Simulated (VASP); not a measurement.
# ZrSi2 (Cmcm) in VASP: single point with r2SCAN

Aim: the single point of ZrSi2 with r2SCAN.

Everything below comes from runs of VASP 6.6.1. Logs are shortened: lines on timing, memory, paths and dates and some standing lists are left out, and cuts for length are marked.

**1. The cell of the first run**

It takes space group Cmcm (No. 63, orthorhombic). Conventional cell: a = 3.656 Å, b = 14.588 Å, c = 3.642 Å, α = 90.00°, β = 90.00°, γ = 90.00°. Within 3.7 Å of Zr (site symmetry m2m) lie 10 Si at 2.69 to 2.95 Å and 6 Zr at 3.58 to 3.66 Å. Within 3.2 Å of Si (site symmetry m2m) lie 2 Si at 2.39 Å and 6 Zr at 2.69 to 2.95 Å. Within 3.5 Å of Si (site symmetry m2m) lie 8 Si at 2.58 to 3.41 Å and 4 Zr at 2.78 to 2.79 Å.

**2. Single point, r2SCAN**

The input, POSCAR:

```
ZrSi2
1.0
    1.8280854019     -7.2938103273      0.0000000000
    1.8280854019      7.2938103273      0.0000000000
    0.0000000000      0.0000000000      3.6422715840
Zr Si
2 4
Direct
    0.8942606324      0.1057393676      0.7500000000
    0.1057393676      0.8942606324      0.2500000000
    0.5531259598      0.4468740402      0.7500000000
    0.4468740402      0.5531259598      0.2500000000
    0.2502609969      0.7497390031      0.7500000000
    0.7497390031      0.2502609969      0.2500000000
```

The input, INCAR.step1:

```
  ALGO = Normal
  EDIFF = 1E-5
  ENCUT = 550
  GGA = PE
  GGA_COMPAT = F
  ISMEAR = 0
  LASPH = T
  LCHARG = F
  LREAL = F
  LWAVE = T
  NBANDS = 29
  NELM = 120
  PREC = Accurate
  SIGMA = 0.1
```

The input, INCAR.step2:

```
  ALGO = Normal
  EDIFF = 1E-6
  ENCUT = 550
  GGA_COMPAT = F
  ISIF = 2
  ISMEAR = 0
  ISTART = 1
  LASPH = T
  LCHARG = F
  LMIXTAU = T
  LREAL = F
  LWAVE = F
  METAGGA = R2SCAN
  NBANDS = 29
  NELM = 120
  PREC = Accurate
  SIGMA = 0.1
```

The input, KPOINTS:

```
k-points
0
Gamma
  6 6 6
```

Potentials or basis: VASP PAW PBE potentials, release 64 (Zr_sv, Si).

Run with:

```sh
cat potpaw_PBE.64/Zr_sv/POTCAR potpaw_PBE.64/Si/POTCAR > POTCAR
cp INCAR.step1 INCAR
mpirun -np 1 vasp_std > vasp.out
cp INCAR.step2 INCAR
mpirun -np 1 vasp_std > vasp.out
```

OUTCAR:

```text
EDIFF = 1E-6
   ENCUT = 550
   ISIF = 2
   ISMEAR = 0
   ISTART = 1
   LASPH = T
   LREAL = F
   METAGGA = R2SCAN
   NELM = 120
   PREC = Accurate

 ion  position               nearest neighbor table
   1  0.894  0.106  0.750-   4 2.69   4 2.69   4 2.69   4 2.69   5 2.78   5 2.78   6 2.79   6 2.79
                             3 2.95   3 2.95   2 3.58   2 3.58
   2  0.106  0.894  0.250-   3 2.69   3 2.69   3 2.69   3 2.69   6 2.78   6 2.78   5 2.79   5 2.79
                             4 2.95   4 2.95   1 3.58   1 3.58
   3  0.553  0.447  0.750-   4 2.39   4 2.39   2 2.69   2 2.69   2 2.69   2 2.69   1 2.95   1 2.95

   4  0.447  0.553  0.250-   3 2.39   3 2.39   1 2.69   1 2.69   1 2.69   1 2.69   2 2.95   2 2.95

   5  0.250  0.750  0.750-   6 2.58   6 2.58   6 2.58   6 2.58   1 2.78   1 2.78   2 2.79   2 2.79

   6  0.750  0.250  0.250-   5 2.58   5 2.58   5 2.58   5 2.58   2 2.78   2 2.78   1 2.79   1 2.79

  LATTYP: Found a base centered orthorhombic cell.
 ALAT       =     3.6561708038
 B/A-ratio  =     3.9898630117
 C/A-ratio  =     0.9961984216

  Lattice vectors:

 A1 = (   1.8280854019,  -7.2938103273,   0.0000000000)
 A2 = (   1.8280854019,   7.2938103273,   0.0000000000)
 A3 = (   0.0000000000,   0.0000000000,   3.6422715840)

Analysis of symmetry for initial positions (statically):
=====================================================================
 Subroutine PRICEL returns:
 Original cell was already a primitive cell.

 Routine SETGRP: Setting up the symmetry group for a
 base centered orthorhombic supercell.

 Subroutine GETGRP returns: Found  8 space group operations
 (whereof  4 operations were pure point group operations)
 out of a pool of  8 trial point group operations.

The static configuration has the point symmetry C_2h.
 The point group associated with its full space group is D_2h.

Analysis of symmetry for dynamics (positions and initial velocities):
=====================================================================
 Subroutine PRICEL returns:
 Original cell was already a primitive cell.

 Routine SETGRP: Setting up the symmetry group for a
 base centered orthorhombic supercell.

 Subroutine GETGRP returns: Found  8 space group operations
 (whereof  4 operations were pure point group operations)
 out of a pool of  8 trial point group operations.

The dynamic configuration has the point symmetry C_2h.
 The point group associated with its full space group is D_2h.

 Subroutine INISYM returns: Found  8 space group operations
 (whereof  4 operations are pure point group operations),
 and found     1 'primitive' translations

----------------------------------------------------------------------------------------

                                     Primitive cell

  volume of cell :      97.1300

  direct lattice vectors                    reciprocal lattice vectors
     1.828085402 -7.293810327  0.000000000     0.273510198 -0.068551275  0.000000000
     1.828085402  7.293810327  0.000000000     0.273510198  0.068551275  0.000000000
     0.000000000  0.000000000  3.642271584     0.000000000  0.000000000  0.274553936

  length of vectors
     7.519412565  7.519412565  3.642271584     0.281970044  0.281970044  0.274553936

  position of ions in fractional coordinates (direct lattice)
     0.894260632  0.105739368  0.750000000
     0.105739368  0.894260632  0.250000000
     0.553125960  0.446874040  0.750000000
     0.446874040  0.553125960  0.250000000
     0.250260997  0.749739003  0.750000000
     0.749739003  0.250260997  0.250000000

  ion indices of the primitive-cell ions
   primitive index   ion index
                 1           1
                 2           2
                 3           3
                 4           4
                 5           5
                 6           6

----------------------------------------------------------------------------------------

 KPOINTS: k-points

Automatic generation of k-mesh.
 Grid dimensions read from file:
 generate k-points for:    6    6    6

 Generating k-lattice:

  Cartesian coordinates                     Fractional coordinates (reciprocal lattice)
     0.045585033 -0.011425213  0.000000000     0.166666667 -0.000000000  0.000000000
     0.045585033  0.011425213  0.000000000    -0.000000000  0.166666667  0.000000000
     0.000000000  0.000000000  0.045758989     0.000000000  0.000000000  0.166666667

  Length of vectors
     0.046995007  0.046995007  0.045758989

  Shift w.r.t. Gamma in fractional coordinates (k-lattice)
     0.000000000  0.000000000  0.000000000

 Subroutine IBZKPT returns following result:
 ===========================================

 Found     52 irreducible k-points:

 Following reciprocal coordinates:
            Coordinates               Weight
  0.000000  0.000000  0.000000      1.000000
  0.166667  0.000000  0.000000      4.000000
  0.333333  0.000000  0.000000      4.000000
  0.500000  0.000000  0.000000      2.000000
  0.166667  0.166667  0.000000      2.000000
  0.333333  0.166667  0.000000      4.000000
[... 16 lines left out ...]
  0.333333  0.333333  0.166667      4.000000
  0.500000  0.333333  0.166667      8.000000
 [... further k-points ...]
   k-points           NKPTS =     52   k-points in BZ     NKDIM =     52   number of bands    NBANDS=     29
   number of dos      NEDOS =    301   number of ions     NIONS =      6
   total plane-waves  NPLWV = 100800
   dimension x,y,z NGX =    60 NGY =   60 NGZ =   28
   dimension x,y,z NGXF=   120 NGYF=  120 NGZF=   56
   ions per type =               2   4
   NGX,Y,Z   is equivalent  to a cutoff of  13.27, 13.27, 12.78 a.u.
   NGXF,Y,Z  is equivalent  to a cutoff of  26.53, 26.53, 25.56 a.u.
 SYSTEM =  unknown system
   PREC   = accura    normal or accurate (medium, high low for compatibility)
   ISTART =      1    job   : 0-new  1-cont  2-samecut
   ICHARG =      0    charge: 1-file 2-atom 10-const
   ISPIN  =      1    spin polarized calculation?
   LNONCOLLINEAR =      F non collinear calculations
   LSORBIT =      F    spin-orbit coupling
   LASPH  =      T    aspherical Exc in radial PAW
   ENCUT  =  550.0 eV  40.42 Ry    6.36 a.u.  14.38 14.38  6.96*2*pi/ulx,y,z
   NELM   =    120;   NELMIN=  2; NELMDL=  0     # of ELM steps
   EDIFF  = 0.1E-05   stopping-criterion for ELM
   LREAL  =      F    real-space projection
   EDIFFG = 0.1E-04   stopping-criterion for IOM
   NSW    =      0    number of steps for IOM
   IBRION =     -1    ionic relax: 0-MD 1-quasi-New 2-CG
   NFREE  =      0    steps in history (QN), initial steepest desc. (CG)
   ISIF   =      2    stress and relaxation
   ISYM   =      2    0-nonsym 1-usesym 2-fastsym
   POTIM  = 0.5000    time-step for ionic-motion
   TEBEG  =    0.0;   TEEND  =   0.0 temperature during run
   PSTRESS=    0.0 pullay stress
   NELECT =      40.0000    total number of electrons
   NUPDOWN=      -1.0000    fix difference up-down
   EMIN   =  10.00;   EMAX   =-10.00  energy-range for DOS
   EFERMI =   0.00;   METHOD = LEGACY
   ISMEAR =     0;   SIGMA  =   0.10  broadening in eV -4-tet -1-fermi 0-gaus
   EFERMI_NEDOS =   21; number of points for ismear=-14 and -15
   IALGO  =     38    algorithm
   IMIX   =      4    mixing-type and parameters
     AMIX     =   0.40;   BMIX     =  1.00
     AMIX_MAG =   1.60;   BMIX_MAG =  1.00
  volume/ion in A,a.u.               =      16.19       109.24
  Fermi-wavevector in a.u.,A,eV,Ry     =   1.217990  2.301667 20.184239  1.483500
  Thomas-Fermi vector in A             =   2.353292
   LORBIT       =      0    0 simple, 1 ext, 2 COOP (PROOUT), +10 PAW based schemes
   METAGGA = R2SCAN    functional components
   LHFCALC =     F    Hartree Fock is set to
   AEXX    =    0.0000 exact exchange contribution
   IVDW    =     0    specifies the selected vdW correction
   LEPSILON=     F    determine dielectric tensor
   LRPA    =     F    only Hartree local field effects (RPA)
 non-spin polarized calculation
 Gauss-broadening in eV      SIGMA  =   0.10
  energy-cutoff  :      550.00
  volume of cell :       97.13
 maximum number of plane-waves:      2882
 NGX is ok and might be reduce to    60
   NGX = 29   NGY = 29   NGZ = 13

 number of electron      39.9999999 magnetization

 Free energy of the ion-electron system (eV)
  ---------------------------------------------------
  ext. energy  EPLUGINS =         0.00000000
  ---------------------------------------------------
  free energy    TOTEN  =       -84.48503712 eV

  energy without entropy =      -84.47731122  energy(sigma->0) =      -84.48117417

 E-fermi :  10.5422     XC(G=0): -12.1747

 val. band max:       10.5165563355   @ k =   0.3333   0.3333   0.1667
 cond. band min:      10.5522606054   @ k =   0.0000   0.0000   0.5000
 fundamental gap:      0.0357042698
 Fermi energy:        10.5422045008

 k-point     1 :       0.0000    0.0000    0.0000
  band No.  band energies     occupation
      1     -39.9032      2.00000
      2     -39.8879      2.00000
      3     -17.5075      2.00000
      4     -17.3217      2.00000
      5     -17.3102      2.00000
      6     -17.2948      2.00000
[... 21 lines left out ...]
     28      13.5357      0.00000
     29      14.8997      0.00000

 k-point     2 :       0.1667    0.0000    0.0000
  band No.  band energies     occupation
      1     -39.9000      2.00000
      2     -39.8850      2.00000
      3     -17.4949      2.00000
      4     -17.3816      2.00000
      5     -17.3482      2.00000
      6     -17.3065      2.00000
[... 21 lines left out ...]
     28      13.9438      0.00000
     29      14.8311      0.00000

 k-point     3 :       0.3333    0.0000    0.0000
  band No.  band energies     occupation
      1     -39.8937      2.00000
      2     -39.8792      2.00000
      3     -17.5012      2.00000
      4     -17.4681      2.00000
      5     -17.4520      2.00000
      6     -17.2997      2.00000
[... 638 lines left out ...]
      5     -17.4444      2.00000
      6     -17.3373      2.00000
[... 21 lines left out ...]
     28      14.8598      0.00000
     29      14.9989      0.00000

 k-point    24 :       0.5000    0.3333    0.1667
  band No.  band energies     occupation
      1     -39.8957      2.00000
      2     -39.8832      2.00000
      3     -17.4671      2.00000
      4     -17.3731      2.00000
      5     -17.3549      2.00000
      6     -17.3413      2.00000
[... 21 lines left out ...]
     28      14.6159      0.00000
     29      14.8459      0.00000

 [... further k-points ...]

------------------------ aborting loop because EDIFF is reached ----------------------------------------

  FORCE on cell =-STRESS in cart. coord.  units (eV):
  Direction    XX          YY          ZZ          XY          YZ          ZX
  --------------------------------------------------------------------------------------
  -------------------------------------------------------------------------------------
  Total        3.2273254      2.9797885      2.2154864      0.0000000      0.0000000      0.0000000
  in kB       53.2353454     49.1521770     36.5448677      0.0000000      0.0000000      0.0000000
  external PRESSURE =      46.3107967 kB  Pullay stress =       0.0000000 kB

 VOLUME and BASIS-vectors are now :
 -----------------------------------------------------------------------------
  energy-cutoff  :      550.00
  volume of cell :       97.13
      direct lattice vectors                 reciprocal lattice vectors
     1.828085402 -7.293810327  0.000000000     0.273510198 -0.068551275  0.000000000
     1.828085402  7.293810327  0.000000000     0.273510198  0.068551275  0.000000000
     0.000000000  0.000000000  3.642271584     0.000000000  0.000000000  0.274553936

 POSITION                                       TOTAL-FORCE (eV/Angst)
 -----------------------------------------------------------------------------------
      1.82809     -5.75132      2.73170         0.000000     -0.178372      0.000000
      1.82809      5.75132      0.91057         0.000000      0.178372     -0.000000
      1.82809     -0.77498      2.73170         0.000000      0.088947     -0.000000
      1.82809      0.77498      0.91057         0.000000     -0.088947     -0.000000
      1.82809      3.64310      2.73170         0.000000      0.034555     -0.000000
      1.82809     -3.64310      0.91057         0.000000     -0.034555     -0.000000
 -----------------------------------------------------------------------------------
    total drift:                               -0.000000     -0.000000      0.000000

  FREE ENERGIE OF THE ION-ELECTRON SYSTEM (eV)
  ---------------------------------------------------
  free  energy   TOTEN  =       -84.4850371240 eV

  energy  without entropy=      -84.4773112169  energy(sigma->0) =      -84.48117417
```

Run time: 31 min. Hardware: 1 thread of Intel Xeon 8259CL, shared host; peak memory 0.42 GiB.

Results:

```
Free energy            : -84.4850 eV
Pressure               : 4.6 GPa
Largest force          : 0.178 eV/Å
Band gap on the k mesh : zero (bands 20 and 21 overlap by 1.12 eV)
```

Forces on the atoms (eV/Å):
```
Zr   0.000 -0.178  0.000
Zr   0.000  0.178  0.000
Si   0.000  0.089  0.000
Si   0.000 -0.089  0.000
Si   0.000  0.035  0.000
Si   0.000 -0.035  0.000
```

Stress tensor (GPa, compression positive):
```
5.32 0.00 0.00
0.00 4.92 0.00
0.00 0.00 3.65
```

Caveat: the cell stands under pressure; the PAW data sets were made with another functional, which shifts forces and pressure a little.

The gap in the log of VASP goes by the Fermi energy; the results here count the filled bands.